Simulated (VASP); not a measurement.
LiV: relaxation of volume and atoms at fixed shape with PBE

Crystal: LiV.

```
Li V
1.0
     3.27000    0.00000    0.00000
     0.00000    3.27000    0.00000
     0.00000    0.00000    3.27000
Li V
1 1
Direct
  0.00000 0.00000 0.00000
  0.50000 0.50000 0.50000
```

```
Program                : VASP 6.6.1
Task                   : relaxation of volume and atoms at fixed shape
Functional             : PBE
Potentials or basis    : VASP PAW PBE potentials, release 64 (Li_sv, V_sv)
Cutoff                 : 600 eV
k mesh                 : 13 × 13 × 13
Occupations            : gaussian, width 0.05 eV
Spin                   : collinear spin, ferromagnetic start
Starting moments       : [0.0, 1.5] μB
Dipole correction      : no
Further INCAR settings : ALGO = Normal; EDIFF = 1e-06; IBRION = 2; EDIFFG = -0.03; NSW = 80; ISIF = 8
```

```json
{
  "Relaxed volume": "13.10 Å³/atom",
  "Relaxed cell": "a = 2.970 Å, b = 2.970 Å, c = 2.970 Å, α = 90.00°, β = 90.00°, γ = 90.00°",
  "Space group after relaxing (to 0.1 Å)": "Pm-3m (No. 221)",
  "Energy gained by relaxing": "219.8 meV/atom",
  "Ionic steps": "4",
  "Pressure after relaxing": "0.1 GPa",
  "Band gap on the k mesh": "zero (filled and empty bands overlap)",
  "Net moment": "0.00 μB per cell",
  "Valence electrons inside the program's atomic spheres": "Li 2.19; V 11.37"
}
```

The path:
```
step  energy change (eV)  largest force (eV/Å)  pressure (GPa)  volume (Å³)
   1              0.0000                0.0000          -12.58        34.97
   2             -0.3981                0.0000           -5.50        28.47
   3             -0.4389                0.0000           -0.76        26.49
   4             -0.4396                0.0000            0.08        26.20
```

Final structure:
```
Li V
1.0
     2.97026    0.00000    0.00000
     0.00000    2.97026    0.00000
     0.00000    0.00000    2.97026
Li V
1 1
Direct
  0.00000 0.00000 0.00000
  0.50000 0.50000 0.50000
```

Levels at points of the mesh, in eV from the Fermi level:
Spin up:
| k point | band 5 | band 6 | band 7 | band 8 | band 9 | band 10 | band 11 | band 12 |
| --- | --- | --- | --- | --- | --- | --- | --- | --- |
| (0.00, 0.00, 0.00) | -37.94 | -5.38 | -1.24 | -1.24 | 1.60 | 1.60 | 1.60 | 8.45 |
Spin down:
| k point | band 6 | band 7 | band 8 | band 9 | band 10 | band 11 |
| --- | --- | --- | --- | --- | --- | --- |
| (0.00, 0.00, 0.00) | -5.38 | -1.24 | -1.24 | 1.60 | 1.60 | 1.60 |

It took 2.3 min on 1 thread of Intel(R) Xeon(R) 6975P-C (Granite Rapids), on a shared host, peak memory 0.23 GiB.

Caveat: the cutoff is under 1.25 times the usual one of these potentials, so pressure, stress and relaxed cells hold a basis-set (Pulay) error; the volume moved by over 15 % at a fixed basis, so the end points are rough; the moments typed at the start vanished in this run.
